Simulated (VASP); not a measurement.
Crystal: Na2Ga.

```
CELL_PARAMETERS angstrom
-2.04773 2.04773 7.11992
2.04773 -2.04773 7.11992
2.04773 2.04773 -7.11992
ATOMIC_POSITIONS crystal
Na 0.41650 0.41650 0.00000
Na 0.16650 0.66650 0.50000
Na 0.33350 0.83350 0.50000
Na 0.58350 0.58350 0.00000
Ga 0.00000 0.00000 0.00000
Ga 0.75000 0.25000 0.50000
```

| Property | Result |
| --- | --- |
| Program | VASP 6.6.1 |
| Task | relaxation of cell and atoms |
| Functional | PBE |
| Potentials or basis | VASP PAW PBE potentials, release 64 (Na_pv, Ga_d) |
| Cutoff | 600 eV |
| k mesh | 6 × 6 × 6 |
| Occupations | gaussian, width 0.1 eV |
| Spin | no spin polarisation |

At the start: pressure 8.7 GPa; volume 19.90 Å³/atom.

Question: How do energy, volume and symmetry change on relaxing?

Answer: Over 17 steps the energy falls by 377.8 meV/atom and the volume is 27.81 Å³/atom (+39.7 %); space group I4_1/amd (No. 141, to 0.1 Å) before and after.

The path:
| step | energy change (eV) | largest force (eV/Å) | pressure (GPa) | volume (Å³) |
| --- | --- | --- | --- | --- |
| 1 | 0.0000 | 0.0821 | 8.68 | 119.42 |
| 2 | -0.8565 | 0.2019 | 3.43 | 138.95 |
| 3 | -1.2287 | 0.2981 | 0.46 | 161.78 |
| 4 | -1.2704 | 0.3283 | -0.35 | 172.36 |
| 5 | -1.2718 | 0.3367 | -0.53 | 175.50 |
| 6 | -1.3729 | 0.3513 | -0.58 | 174.31 |
| 7 | -1.6765 | 0.3468 | -0.49 | 169.99 |
| 8 | -2.1493 | 0.0354 | 0.93 | 158.26 |
| 9 | 0.2322 | 1.8351 | 11.00 | 125.52 |
| 10 | -2.1568 | 0.2324 | 1.63 | 155.42 |
| 11 | -2.2439 | 0.1758 | 0.77 | 161.57 |
| 12 | -2.2495 | 0.1609 | 0.36 | 163.92 |
| 13 | -2.2499 | 0.1590 | 0.44 | 163.47 |
| 14 | -2.2604 | 0.1110 | 0.24 | 164.93 |
| 15 | -2.2651 | 0.0645 | 0.06 | 166.39 |
| 16 | -2.2654 | 0.0507 | 0.01 | 166.82 |
| 17 | -2.2669 | 0.0368 | -0.04 | 166.84 |

Final structure:
```
Na Ga
1.0
    -1.91013    1.91013   11.43166
     1.91013   -1.91013   11.43166
     1.91013    1.91013  -11.43166
Na Ga
4 2
Direct
  0.43177 0.43177 0.00000
  0.18177 0.68177 0.50000
  0.31823 0.81823 0.50000
  0.56823 0.56823 0.00000
  0.00000 0.00000 0.00000
  0.75000 0.25000 0.50000
```

Caveat: the volume moved by over 15 % at a fixed basis, so the end points are rough.

Time and hardware: the PBE cell relaxation behind this (6 atoms in its input) took 54 min on one MPI rank of AMD EPYC 9R45 (Zen 5). The command was `mpirun -np 1 vasp_std > vasp.out`. The host was shared, so the time is rough.
